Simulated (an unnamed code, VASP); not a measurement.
TaN in VASP and in the unnamed code

```xyz
2
Lattice="0.0000 2.1558 2.1558 2.1558 0.0000 2.1558 2.1558 2.1558 0.0000" Properties=species:S:1:pos:R:3 pbc="T T T"
Ta    2.1652    2.1558    2.1558
N    -0.1210    0.0000    0.0000
```

Change from the starting cell: mode 4 frozen in at -0.122 Å, equal normal strain along x, y and z -0.0083.

Alike in both runs: task single point; functional LDA; k mesh 18 × 18 × 18; occupations gaussian, width 0.15 eV; no spin polarisation.

|  | VASP | unnamed code |
| --- | --- | --- |
| version | VASP 6.6.1 | unnamed code |
| potentials or method | VASP PAW LDA potentials, release 64 (Ta_sv_GW, N), cutoff 600 eV | scalar-relativistic, plane waves, PAW |
| valence electrons in the cell | 18 | 18 |

```csv
,VASP,unnamed code,unnamed code less VASP
gap on the k mesh at the Fermi level (eV),none,none,-
pressure (GPa),14.9,13.3,-1.61
"traceless stress, the component that is largest in VASP (GPa)",6.96,6.88,-0.083
rms of the force components (eV/Å),0.868,0.855,-0.0127
```

LDA's correlation is that of Perdew and Zunger in VASP and of Perdew and Wang (1992) in the unnamed code. Atom by atom the forces differ by 0.013 eV/Å (rms over components). A gap of «none» marks a metal or a gap that the smearing closes.

Neither program's run includes spin-orbit coupling.

Run times:

|  | VASP | unnamed code |
| --- | --- | --- |
| wall time | not given | 15 s |
| run on | 1 core | 1 thread |
| processor | AMD EPYC 7R43 (Zen 3) | AMD EPYC 7R43 (Zen 3) |
| launch command | `mpirun -np 1 vasp_std > vasp.out` | `dft run input.yaml --threads 1 --pin off --max-ram 2048MiB --backend cpu --events-out ev --progress --plain --runs-dir out` |

Each run was timed once on a host shared with other jobs, which can slow it. A run may also have computed things that aren't shown. The unnamed code was a development build.
